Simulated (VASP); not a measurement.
**Br: single point with PBEsol+D3(BJ)**

The system is Br.

```
Br
1.0
    -1.26939    1.64845    3.30809
     1.26939   -1.64845    3.30809
     1.26939    1.64845   -3.30809
Br
1
Direct
  0.00000 0.00000 0.00000
```

* Program: VASP 6.6.1
* Task: single point
* Functional: PBEsol
* Dispersion: D3(BJ)
* Potentials or basis: VASP PAW PBE potentials, release 64 (Br)
* Cutoff: 520 eV
* k mesh: 13 × 13 × 13
* Occupations: fermi-dirac, width 0.05 eV
* Spin: no spin polarisation

```json
{"Pressure": "0.0 GPa", "Band gap on the k mesh": "zero (an odd number of electrons rules out a gap without spin polarisation)", "Dispersion energy per atom": "-0.222 eV"}
```

Stress tensor (GPa, compression positive):
```
 0.14  0.00  0.00
 0.00  0.00  0.00
 0.00  0.00 -0.03
```

Levels at points of the mesh, in eV from the Fermi level:
| k point | band 1 | band 2 | band 3 | band 4 | band 5 | band 6 |
| --- | --- | --- | --- | --- | --- | --- |
| (0.00, 0.00, 0.00) | -16.29 | -1.71 | -0.96 | 4.14 | 5.44 | 9.49 |

It took 51 s on 1 thread of Intel(R) Xeon(R) 6975P-C (Granite Rapids), with other jobs on the host, peak memory 0.24 GiB.

Caveat: the PAW data sets were made with another functional, which shifts forces and pressure a little; an odd number of electrons without spin polarisation forces a metal; a magnetic or distorted state may lie lower.
